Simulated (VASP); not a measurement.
# Ge (R-3) in VASP: a series of runs, part 2 of 3

VASP 6.6.1.

## 3. Single point, LDA

This run uses another cell than the first one, of 24.13 Å³/atom.

File INCAR:

```
SYSTEM = Ge
ALGO = Fast
EDIFF = 1E-6
ENCUT = 520
ISIF = 2
ISMEAR = 0
KPAR = 4
LASPH = .True.
LCHARG = .True.
LREAL = .False.
LVHAR = .True.
LWAVE = .False.
NBANDS = 66
NELM = 80
PREC = Accurate
SIGMA = 0.15
```

File KPOINTS:

```
k-points
0
Gamma
  9 9 9
  0 0 0
```

File POSCAR:

```
Ge
1.0
    5.1241000000      2.9584005144      2.1219333333
   -5.1241000000      2.9584005144      2.1219333333
    0.0000000000     -5.9168010287      2.1219333333
Ge
8
Direct
    0.7160372198      0.7160372198      0.7160372198
    0.2839627802      0.2839627802      0.2839627802
    0.0289443365      0.7253625346      0.5322921793
    0.5322921793      0.0289443365      0.7253625346
    0.7253625346      0.5322921793      0.0289443365
    0.9710556635      0.2746374654      0.4677078207
    0.4677078207      0.9710556635      0.2746374654
    0.2746374654      0.4677078207      0.9710556635
```

Potentials or basis: VASP PAW LDA potentials, release 64 (Ge_d).

On the command line:

```
> cat potpaw_LDA.64/Ge_d/POTCAR > POTCAR
> mpirun -np 4 vasp_std > vasp.out
```

OUTCAR:

```text
SYSTEM = Ge
   EDIFF = 1E-6
   ENCUT = 520
   ISIF = 2
   ISMEAR = 0
   LASPH = .True.
   LREAL = .False.
   NELM = 80
   PREC = Accurate

 ion  position               nearest neighbor table
   1  0.716  0.716  0.716-   4 2.58   5 2.58   3 2.58   2 2.75
   2  0.284  0.284  0.284-   7 2.58   8 2.58   6 2.58   1 2.75
   3  0.029  0.725  0.532-   1 2.58   6 2.61   5 2.66   4 2.66
   4  0.532  0.029  0.725-   1 2.58   7 2.61   5 2.66   3 2.66
   5  0.725  0.532  0.029-   1 2.58   8 2.61   3 2.66   4 2.66
   6  0.971  0.275  0.468-   2 2.58   3 2.61   8 2.66   7 2.66
   7  0.468  0.971  0.275-   2 2.58   4 2.61   8 2.66   6 2.66
   8  0.275  0.468  0.971-   2 2.58   5 2.61   6 2.66   7 2.66

  LATTYP: Found a trigonal (rhomboedric) cell.
 ALAT       =     6.2857883741
 COS(alpha) =    -0.3290633381

  Lattice vectors:

 A1 = (   5.1241000000,   2.9584005144,   2.1219333333)
 A2 = (  -5.1241000000,   2.9584005144,   2.1219333333)
 A3 = (   0.0000000000,  -5.9168010287,   2.1219333333)

Analysis of symmetry for initial positions (statically):
=====================================================================
 Subroutine PRICEL returns:
 Original cell was already a primitive cell.

 Routine SETGRP: Setting up the symmetry group for a
 trigonal (rhombohedral) supercell.

 Subroutine GETGRP returns: Found  6 space group operations
 (whereof  6 operations were pure point group operations)
 out of a pool of 12 trial point group operations.

The static configuration has the point symmetry S_6 .

Analysis of symmetry for dynamics (positions and initial velocities):
=====================================================================
 Subroutine PRICEL returns:
 Original cell was already a primitive cell.

 Routine SETGRP: Setting up the symmetry group for a
 trigonal (rhombohedral) supercell.

 Subroutine GETGRP returns: Found  6 space group operations
 (whereof  6 operations were pure point group operations)
 out of a pool of 12 trial point group operations.
[... 138 lines left out ...]
   GGA     = CA    functional components
   LHFCALC =     F    Hartree Fock is set to
   AEXX    =    0.0000 exact exchange contribution
   IVDW    =     0    specifies the selected vdW correction
   LEPSILON=     F    determine dielectric tensor
   LRPA    =     F    only Hartree local field effects (RPA)
 non-spin polarized calculation
 RMM-DIIS sequential band-by-band and
 Gauss-broadening in eV      SIGMA  =   0.15
  energy-cutoff  :      520.00
  volume of cell :      193.00
 maximum number of plane-waves:      5221
   NGX = 23   NGY = 23   NGZ = 23

 number of electron     112.0000010 magnetization

 Free energy of the ion-electron system (eV)
  ---------------------------------------------------
  ext. energy  EPLUGINS =         0.00000000
  ---------------------------------------------------
  free energy    TOTEN  =       -39.44279429 eV

  energy without entropy =      -39.42208436  energy(sigma->0) =      -39.43243932

 E-fermi :   3.8273     XC(G=0): -10.1675

 val. band max:        3.8213631369   @ k =   0.3333  -0.3333  -0.4444
 cond. band min:       3.8521635951   @ k =  -0.4444   0.3333   0.3333
 fundamental gap:      0.0308004582
 Fermi energy:         3.8272822395

 k-point     1 :       0.0000    0.0000    0.0000
  band No.  band energies     occupation
      1     -20.7987      2.00000
      2     -20.7987      2.00000
      3     -20.7948      2.00000
      4     -20.7898      2.00000
      5     -20.7898      2.00000
      6     -20.7787      2.00000
[... 1645 lines left out ...]
     65       8.0175      0.00000
     66       8.7326      0.00000

 [... further k-points ...]

------------------------ aborting loop because EDIFF is reached ----------------------------------------

  FORCE on cell =-STRESS in cart. coord.  units (eV):
  Direction    XX          YY          ZZ          XY          YZ          ZX
  --------------------------------------------------------------------------------------
  -------------------------------------------------------------------------------------
  Total       -9.7446686     -9.7446686    -13.5521613     -0.0000001     -0.0000000     -0.0000000
  in kB      -80.8947070    -80.8947070   -112.5023496     -0.0000008     -0.0000000     -0.0000000
  external PRESSURE =     -91.4305878 kB  Pullay stress =       0.0000000 kB

 VOLUME and BASIS-vectors are now :
 -----------------------------------------------------------------------------
  energy-cutoff  :      520.00
  volume of cell :      193.00
      direct lattice vectors                 reciprocal lattice vectors
     5.124100000  2.958400514  2.121933333     0.097578111  0.056336749  0.157089447
    -5.124100000  2.958400514  2.121933333    -0.097578111  0.056336749  0.157089447
     0.000000000 -5.916801029  2.121933333     0.000000000 -0.112673498  0.157089447

 POSITION                                       TOTAL-FORCE (eV/Angst)
 -----------------------------------------------------------------------------------
      0.00000      0.00000      4.55815        -0.000000     -0.000000     -0.549954
      0.00000      0.00000      1.80765        -0.000000      0.000000      0.549954
     -3.56852     -0.91793      2.73008         0.241198     -0.013572     -0.273088
      2.57920     -2.63146      2.73008        -0.108845      0.215670     -0.273088
      0.98931      3.54939      2.73008        -0.132353     -0.202098     -0.273088
      3.56852      0.91793      3.63572        -0.241198      0.013572      0.273088
     -2.57920      2.63146      3.63572         0.108845     -0.215670      0.273088
     -0.98931     -3.54939      3.63572         0.132353      0.202098      0.273088
 -----------------------------------------------------------------------------------
    total drift:                               -0.000000      0.000000      0.000000

  FREE ENERGIE OF THE ION-ELECTRON SYSTEM (eV)
  ---------------------------------------------------
  free  energy   TOTEN  =       -39.4427942887 eV

  energy  without entropy=      -39.4220843583  energy(sigma->0) =      -39.43243932
```

Wall time 13 min (4 MPI ranks of Oxide Virtual Turin-like, shared host); peak memory 0.96 GiB.

What came out:

- Free energy: -39.4428 eV
- Pressure: -9.1 GPa
- Largest force: 0.550 eV/Å
- Band gap on the k mesh: zero (bands 56 and 57 overlap by 0.62 eV)

Forces in eV/Å, atoms in the order of the input:
```
Ge   0.000  0.000 -0.550
Ge   0.000  0.000  0.550
Ge   0.241 -0.014 -0.273
Ge  -0.109  0.216 -0.273
Ge  -0.132 -0.202 -0.273
Ge  -0.241  0.014  0.273
Ge   0.109 -0.216  0.273
Ge   0.132  0.202  0.273
```

Levels at points of the mesh, in eV from the Fermi level:
```csv
k point,band 53,band 54,band 55,band 56,band 57,band 58,band 59,band 60
"(0.00, 0.00, 0.00)",-2.82,-0.93,-0.93,-0.36,1.24,1.56,1.56,3.61
```

Caveat: the cell stands under tension; semilocal functionals underestimate gaps, and a narrow one can read as zero.

## 4. Single point, LDA

This run uses another cell than the first one, of 18.78 Å³/atom.

File INCAR:

```
SYSTEM = Ge
PREC     = Accurate       ! precision mode
ENCUT    = 520            ! plane-wave cutoff, eV
EDIFF    = 1E-6           ! SCF threshold, eV
ISMEAR   = 0              ! smearing method
SIGMA    = 0.15           ! smearing width, eV
LREAL    = .False.        ! projectors in reciprocal space
LASPH    = .True.         ! aspherical terms in the spheres
NELM     = 60             ! most SCF steps
ALGO     = Fast           ! electronic algorithm
ISIF     = 2              ! what is computed and relaxed
LWAVE    = .False.        ! write WAVECAR
LCHARG   = .True.         ! write CHGCAR
GGA      = CA             ! functional
LELF     = .True.         ! ELF
LVHAR    = .True.       
NBANDS   = 66             ! bands
```

File KPOINTS:

```
regular mesh
0
Gamma
  9 9 9
  0 0 0
```

Changes to POSCAR since step 3:

```diff
@@ -2,5 +2,5 @@
 1.0
-    5.1241000000      2.9584005144      2.1219333333
-   -5.1241000000      2.9584005144      2.1219333333
-    0.0000000000     -5.9168010287      2.1219333333
+    4.9777000000      2.8738764349      1.7502000000
+   -4.9777000000      2.8738764349      1.7502000000
+    0.0000000000     -5.7477528699      1.7502000000
 Ge
```

Potentials or basis: VASP PAW LDA potentials, release 64 (Ge_d).

On the command line:

```
> cat potpaw_LDA.64/Ge_d/POTCAR > POTCAR
> mpirun -np 1 vasp_std > vasp.out
```

OUTCAR:

```text
SYSTEM = Ge
   PREC = Accurate
   ENCUT = 520
   EDIFF = 1E-6
   ISMEAR = 0
   LREAL = .False.
   LASPH = .True.
   NELM = 60
   ISIF = 2
   GGA = CA

 ion  position               nearest neighbor table
   1  0.716  0.716  0.716-   2 2.27   3 2.50   5 2.50   4 2.50
   2  0.284  0.284  0.284-   1 2.27   6 2.50   8 2.50   7 2.50
   3  0.029  0.725  0.532-   4 2.35   5 2.35   6 2.45   1 2.50
   4  0.532  0.029  0.725-   3 2.35   5 2.35   7 2.45   1 2.50
   5  0.725  0.532  0.029-   4 2.35   3 2.35   8 2.45   1 2.50
   6  0.971  0.275  0.468-   7 2.35   8 2.35   3 2.45   2 2.50
   7  0.468  0.971  0.275-   6 2.35   8 2.35   4 2.45   2 2.50
   8  0.275  0.468  0.971-   7 2.35   6 2.35   5 2.45   2 2.50

  LATTYP: Found a trigonal (rhomboedric) cell.
 ALAT       =     6.0083161612
 COS(alpha) =    -0.3727197373

  Lattice vectors:

 A1 = (   4.9777000000,   2.8738764349,   1.7502000000)
 A2 = (  -4.9777000000,   2.8738764349,   1.7502000000)
 A3 = (   0.0000000000,  -5.7477528699,   1.7502000000)

Analysis of symmetry for initial positions (statically):
=====================================================================
 Subroutine PRICEL returns:
 Original cell was already a primitive cell.

 Routine SETGRP: Setting up the symmetry group for a
 trigonal (rhombohedral) supercell.

 Subroutine GETGRP returns: Found  6 space group operations
 (whereof  6 operations were pure point group operations)
 out of a pool of 12 trial point group operations.

The static configuration has the point symmetry S_6 .

Analysis of symmetry for dynamics (positions and initial velocities):
=====================================================================
 Subroutine PRICEL returns:
 Original cell was already a primitive cell.

 Routine SETGRP: Setting up the symmetry group for a
 trigonal (rhombohedral) supercell.

 Subroutine GETGRP returns: Found  6 space group operations
 (whereof  6 operations were pure point group operations)
 out of a pool of 12 trial point group operations.

The dynamic configuration has the point symmetry S_6 .

 Subroutine INISYM returns: Found  6 space group operations
 (whereof  6 operations are pure point group operations),
 and found     1 'primitive' translations

----------------------------------------------------------------------------------------

                                     Primitive cell

  volume of cell :     150.2228

  direct lattice vectors                    reciprocal lattice vectors
     4.977700000  2.873876435  1.750200000     0.100447998  0.057993679  0.190454424
    -4.977700000  2.873876435  1.750200000    -0.100447998  0.057993679  0.190454424
     0.000000000 -5.747752870  1.750200000     0.000000000 -0.115987357  0.190454424

  length of vectors
     6.008316161  6.008316161  6.008316161     0.222993172  0.222993172  0.222993172

  position of ions in fractional coordinates (direct lattice)
     0.716037220  0.716037220  0.716037220
     0.283962780  0.283962780  0.283962780
     0.028944336  0.725362535  0.532292179
     0.532292179  0.028944336  0.725362535
     0.725362535  0.532292179  0.028944336
     0.971055664  0.274637465  0.467707821
     0.467707821  0.971055664  0.274637465
     0.274637465  0.467707821  0.971055664

[... 44 lines left out ...]
  0.111111  0.111111 -0.000000      6.000000
[... 16 lines left out ...]
  0.444444  0.222222 -0.000000      6.000000
 -0.444444  0.000000 -0.222222      6.000000
 [... further k-points ...]
   k-points           NKPTS =    125   k-points in BZ     NKDIM =    125   number of bands    NBANDS=     66
   number of dos      NEDOS =    301   number of ions     NIONS =      8
   total plane-waves  NPLWV = 110592
   dimension x,y,z NGX =    48 NGY =   48 NGZ =   48
   dimension x,y,z NGXF=    96 NGYF=   96 NGZF=   96
   ions per type =               8
   NGX,Y,Z   is equivalent  to a cutoff of  13.28, 13.28, 13.28 a.u.
   NGXF,Y,Z  is equivalent  to a cutoff of  26.56, 26.56, 26.56 a.u.
 SYSTEM =  Ge
   PREC   = accura    normal or accurate (medium, high low for compatibility)
   ISTART =      0    job   : 0-new  1-cont  2-samecut
   ICHARG =      2    charge: 1-file 2-atom 10-const
   ISPIN  =      1    spin polarized calculation?
   LNONCOLLINEAR =      F non collinear calculations
   LSORBIT =      F    spin-orbit coupling
   LASPH  =      T    aspherical Exc in radial PAW
   ENCUT  =  520.0 eV  38.22 Ry    6.18 a.u.  11.17 11.17 11.17*2*pi/ulx,y,z
   NELM   =     60;   NELMIN=  2; NELMDL= -5     # of ELM steps
   EDIFF  = 0.1E-05   stopping-criterion for ELM
   LREAL  =      F    real-space projection
   EDIFFG = 0.1E-04   stopping-criterion for IOM
   NSW    =      0    number of steps for IOM
   IBRION =     -1    ionic relax: 0-MD 1-quasi-New 2-CG
   NFREE  =      0    steps in history (QN), initial steepest desc. (CG)
   ISIF   =      2    stress and relaxation
   ISYM   =      2    0-nonsym 1-usesym 2-fastsym
   POTIM  = 0.5000    time-step for ionic-motion
   TEBEG  =    0.0;   TEEND  =   0.0 temperature during run
   PSTRESS=    0.0 pullay stress
   NELECT =     112.0000    total number of electrons
   NUPDOWN=      -1.0000    fix difference up-down
   EMIN   =  10.00;   EMAX   =-10.00  energy-range for DOS
   EFERMI =   0.00;   METHOD = LEGACY
   ISMEAR =     0;   SIGMA  =   0.15  broadening in eV -4-tet -1-fermi 0-gaus
   EFERMI_NEDOS =   21; number of points for ismear=-14 and -15
   IALGO  =     68    algorithm
   IMIX   =      4    mixing-type and parameters
     AMIX     =   0.40;   BMIX     =  1.00
     AMIX_MAG =   1.60;   BMIX_MAG =  1.00
  volume/ion in A,a.u.               =      18.78       126.72
  Fermi-wavevector in a.u.,A,eV,Ry     =   1.484461  2.805225 29.982149  2.203626
  Thomas-Fermi vector in A             =   2.597995
   LORBIT       =      0    0 simple, 1 ext, 2 COOP (PROOUT), +10 PAW based schemes
   GGA     = CA    functional components
   LHFCALC =     F    Hartree Fock is set to
   AEXX    =    0.0000 exact exchange contribution
   IVDW    =     0    specifies the selected vdW correction
   LEPSILON=     F    determine dielectric tensor
   LRPA    =     F    only Hartree local field effects (RPA)
 non-spin polarized calculation
 RMM-DIIS sequential band-by-band and
 Gauss-broadening in eV      SIGMA  =   0.15
  energy-cutoff  :      520.00
  volume of cell :      150.22
 maximum number of plane-waves:      4067
 NGX is ok and might be reduce to    48

 number of electron     112.0000006 magnetization

 Free energy of the ion-electron system (eV)
  ---------------------------------------------------
  ext. energy  EPLUGINS =         0.00000000
  ---------------------------------------------------
  free energy    TOTEN  =       -39.67244645 eV

  energy without entropy =      -39.65578876  energy(sigma->0) =      -39.66411761

 E-fermi :   6.2692     XC(G=0): -11.3750

 val. band max:        6.2095232251   @ k =   0.3333  -0.3333  -0.4444
 cond. band min:       6.2728284722   @ k =  -0.4444  -0.1111  -0.3333
 fundamental gap:      0.0633052471
 Fermi energy:         6.2691662233

 k-point     1 :       0.0000    0.0000    0.0000
  band No.  band energies     occupation
      1     -18.6670      2.00000
      2     -18.5894      2.00000
      3     -18.5894      2.00000
      4     -18.5620      2.00000
      5     -18.5620      2.00000
      6     -18.5344      2.00000
[... 1645 lines left out ...]
     65      11.3290      0.00000
     66      11.8706      0.00000

 [... further k-points ...]

------------------------ aborting loop because EDIFF is reached ----------------------------------------

  FORCE on cell =-STRESS in cart. coord.  units (eV):
  Direction    XX          YY          ZZ          XY          YZ          ZX
  --------------------------------------------------------------------------------------
  -------------------------------------------------------------------------------------
  Total        0.6259836      0.6259836     19.3783198      0.0000001     -0.0000000      0.0000000
  in kB        6.6763301      6.6763301    206.6764347      0.0000006     -0.0000000      0.0000000
  external PRESSURE =      73.3430317 kB  Pullay stress =       0.0000000 kB

 VOLUME and BASIS-vectors are now :
 -----------------------------------------------------------------------------
  energy-cutoff  :      520.00
  volume of cell :      150.22
      direct lattice vectors                 reciprocal lattice vectors
     4.977700000  2.873876435  1.750200000     0.100447998  0.057993679  0.190454424
    -4.977700000  2.873876435  1.750200000    -0.100447998  0.057993679  0.190454424
     0.000000000 -5.747752870  1.750200000     0.000000000 -0.115987357  0.190454424

 POSITION                                       TOTAL-FORCE (eV/Angst)
 -----------------------------------------------------------------------------------
      0.00000     -0.00000      3.75963        -0.000000     -0.000000      2.068941
      0.00000     -0.00000      1.49097        -0.000000      0.000000     -2.068941
     -3.46656     -0.89170      2.25181        -0.133125     -0.950094      0.087073
      2.50551     -2.55628      2.25181         0.889368      0.359757      0.087073
      0.96105      3.44798      2.25181        -0.756243      0.590336      0.087073
      3.46656      0.89170      2.99879         0.133125      0.950094     -0.087073
     -2.50551      2.55628      2.99879        -0.889368     -0.359757     -0.087073
     -0.96105     -3.44798      2.99879         0.756243     -0.590336     -0.087073
 -----------------------------------------------------------------------------------
    total drift:                               -0.000000      0.000000      0.000000

  FREE ENERGIE OF THE ION-ELECTRON SYSTEM (eV)
  ---------------------------------------------------
  free  energy   TOTEN  =       -39.6724464524 eV

  energy  without entropy=      -39.6557887617  energy(sigma->0) =      -39.66411761
```

Wall time 46 min (1 thread of Oxide Virtual Turin-like, shared host); peak memory 0.78 GiB.

Results:

```yaml
Free_energy: -39.6724 eV
Pressure: 7.3 GPa
Largest_force: 2.069 eV/Å
Band_gap_on_the_k_mesh: zero (bands 56 and 57 overlap by 0.42 eV)
```

Forces in eV/Å, atoms in the order of the input:
```
Ge   0.000  0.000  2.069
Ge   0.000  0.000 -2.069
Ge  -0.133 -0.950  0.087
Ge   0.889  0.360  0.087
Ge  -0.756  0.590  0.087
Ge   0.133  0.950 -0.087
Ge  -0.889 -0.360 -0.087
Ge   0.756 -0.590 -0.087
```

Stress tensor (GPa, compression positive):
```
 0.67  0.00  0.00
 0.00  0.67  0.00
 0.00  0.00 20.67
```

Caveat: the stress differs along the axes, from 1 to 21 GPa; semilocal functionals underestimate gaps, and a narrow one can read as zero; forces of over 1 eV/Å act on the atoms, so gaps and moduli don't describe the material at rest.

(Continued in part 3 of 3.)

The gap in the log of VASP goes by the Fermi energy; the results here count the filled bands.